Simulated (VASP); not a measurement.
**AlRu: single point with r2SCAN**

The system is AlRu.

```
Al Ru
1.0
     3.02723    0.00000    0.00000
     0.00000    3.02723    0.00000
     0.00000    0.00000    3.02723
Al Ru
1 1
Direct
  0.00000 0.00000 0.00000
  0.50000 0.50000 0.50000
```

This cell differs from its parent crystal: equal strain along all axes, cell held: +1.5 %.

```json
{
  "Program": "VASP 6.6.1",
  "Task": "single point",
  "Functional": "r2SCAN",
  "Potentials or basis": "VASP PAW PBE potentials, release 64 (Al, Ru_pv)",
  "Cutoff": "520 eV",
  "k mesh": "18 × 18 × 18",
  "Occupations": "gaussian, width 0.1 eV",
  "Spin": "no spin polarisation"
}
```

The pressure is -9.0 GPa and the band gap on the k mesh is zero (an odd number of electrons rules out a gap without spin polarisation).

Levels at points of the mesh, in eV from the Fermi level:
```csv
k point,band 5,band 6,band 7,band 8,band 9,band 10,band 11,band 12,band 13,band 14
"(0.00, 0.00, 0.00)",-3.47,-3.47,0.17,0.17,0.17,6.35,6.35,6.35,10.33,11.26
"(0.50, 0.00, 0.00)",-5.61,-2.63,-1.60,-1.60,0.42,2.39,7.78,10.33,11.44,11.44
"(0.50, 0.50, 0.00)",-2.99,-1.44,-1.44,-1.16,-1.16,1.64,5.43,6.40,10.33,11.15
"(0.50, 0.50, 0.50)",-4.69,-4.69,1.74,1.74,2.99,4.25,4.25,4.25,8.64,8.64
```

Wall time 2.9 min on 1 thread of Intel(R) Xeon(R) Platinum 8375C CPU @ 2.90GHz (Ice Lake), with other jobs on the host, peak memory 0.22 GiB.

Caveat: the cell differs from its parent crystal (equal strain along all axes, cell held: +1.5 %); the cell stands under tension; the PAW data sets were made with another functional, which shifts forces and pressure a little.
